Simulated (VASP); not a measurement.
Crystal: SiGe.

```
CELL_PARAMETERS angstrom
3.68624 0.00000 0.00000
-1.84312 3.19238 0.00000
0.00000 0.00000 6.13068
ATOMIC_POSITIONS crystal
Ge 0.00000 0.00000 0.00000
Ge 0.00000 0.00000 0.50000
Si 0.33333 0.66667 0.25000
Si 0.66667 0.33333 0.75000
```

Base run:

| Property | Result |
| --- | --- |
| Program | VASP 6.6.1 |
| Functional | PBE |
| Potentials or basis | VASP PAW PBE potentials, release 64 (Ge_d, Si) |
| Cutoff | 520 eV |
| k mesh | 6 × 6 × 4 |
| Occupations | fermi-dirac, width 0.02 eV |
| Spin | no spin polarisation |

Its results: band gap on the k mesh zero (bands 18 and 19 overlap by 4.12 eV); pressure 1.5 GPa.

Task: The run is repeated on the same cell with these changes: k mesh from 6 × 6 × 4, through Γ to 6 × 6 × 4, shifted; further incar settings from ALGO = Fast; EDIFF = 1e-06; NBANDS = 26 to ALGO = Fast; EDIFF = 1e-07; NBANDS = 26. What comes out?

Result: Band gap on the k mesh zero (bands 18 and 19 overlap by 3.38 eV); pressure 2.9 GPa.

Of two timed runs behind this (PBE single point; inputs of 4 atoms), the shorter took 15 s of wall time and the longer 17 s, on one MPI rank of Intel Xeon 6975P-C (Granite Rapids). Launch command: `mpirun -np 1 vasp_std > vasp.out`. The hosts were shared with other jobs, which can slow a run.
